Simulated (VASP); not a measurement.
Zn:

```
CELL_PARAMETERS angstrom
0.00000 1.96655 1.96655
1.96655 0.00000 1.96655
1.96655 1.96655 0.00000
ATOMIC_POSITIONS crystal
Zn 0.00000 0.00000 0.00000
```

This isn't the form of Zn at room conditions, which is hcp.

```yaml
Program: VASP 6.6.1
Task: relaxation of cell and atoms
Functional: PBEsol
Potentials_or_basis: VASP PAW PBE potentials, release 64 (Zn)
Cutoff: 500 eV
k_mesh: 14 × 14 × 14
Occupations: fermi-dirac, width 0.1 eV
Spin: no spin polarisation
```

At the start: pressure -4.8 GPa; volume 15.21 Å³/atom.

How do energy, volume and symmetry change on relaxing?

Over 3 steps the energy falls by 15.2 meV/atom and the volume is 14.25 Å³/atom (-6.3 %); space group Fm-3m (No. 225, to 0.1 Å) before and after.

Step by step:
```tsv
step	energy change (eV)	largest force (eV/Å)	pressure (GPa)	volume (Å³)
1	0.0000	0.0000	-4.80	15.21
2	-0.0152	0.0000	0.16	14.23
3	-0.0152	0.0000	0.01	14.25
```

Final structure:
```yaml
crystal:
  lattice:
    - [0.00000, 1.92447, 1.92447]
    - [1.92447, 0.00000, 1.92447]
    - [1.92447, 1.92447, 0.00000]
  atoms:
    - { symbol: Zn, position: [0.00000, 0.00000, 0.00000] }
```

Caveat: the PAW data sets were made with another functional, which shifts forces and pressure a little.

The PBEsol cell relaxation behind this took 31 s of wall time on one MPI rank of Intel Xeon 8481C. The command was `mpirun -np 1 vasp_std > vasp.out`. The host was shared with other jobs, which can slow a run.
